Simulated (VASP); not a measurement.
Write the native input for VASP 6.6.1 that does the following.

```
Task                   : single point
Functional             : PBEsol
Potentials or basis    : VASP PAW PBE potentials, release 64 (Y_sv, La, N)
Cutoff                 : 600 eV
k mesh                 : 3 × 3 × 2
Occupations            : gaussian, width 0.01 eV
Spin                   : no spin polarisation
Dipole correction      : no
Further INCAR settings : ALGO = Normal; EDIFF = 1e-06; NBANDS = 24
```

The structure of LaYN2 lies in POSCAR:

```
LaYN2
1.0
    4.0515516611      0.0000000000      0.0000000000
   -2.0257758305      3.5087466633      0.0000000000
    0.0000000000      0.0000000000      5.5434409721
Y La N
1 1 2
Direct
    0.3333333333      0.6666666667     -0.0232467691
    0.6666666667      0.3333333333      0.4648607117
    0.3333333333      0.6666666667      0.3833811498
    0.6666666667      0.3333333333      0.9250049076
```

One way to write it, as run:

INCAR

```
SYSTEM = LaYN2
ALGO = Normal ; EDIFF = 1E-6
ENCUT = 600 ; GGA = PS
GGA_COMPAT = .FALSE. ; ISIF = 2
ISMEAR = 0 ; LASPH = .TRUE.
LCHARG = .FALSE. ; LMAXMIX = 6
LREAL = .FALSE. ; LWAVE = .FALSE.
NBANDS = 24 ; NELM = 200
PREC = Accurate ; SIGMA = 0.01
```

KPOINTS

```
k-points
0
G
  3 3 2
  0 0 0
```

Potentials or basis: VASP PAW PBE potentials, release 64 (Y_sv, La, N).

Command:

```bash
$ cat potpaw_PBE.64/Y_sv/POTCAR potpaw_PBE.64/La/POTCAR potpaw_PBE.64/N/POTCAR > POTCAR
$ mpirun -np 1 vasp_std > vasp.out
```

Results of the run:

| Quantity | Value |
| --- | --- |
| Pressure | -2.8 GPa |
| Largest force | 0.138 eV/Å |
| Band gap on the k mesh | 1.74 eV (least direct gap 1.84 eV) |

Caveat: the k points lie up to 0.60 Å⁻¹ apart; the PAW data sets were made with another functional, which shifts forces and pressure a little; spin-orbit coupling is left out, which moves the levels of the heavy elements.

Run time: 38 s on 1 thread of Intel Xeon 8481C, with other jobs on the host, peak memory 0.24 GiB.
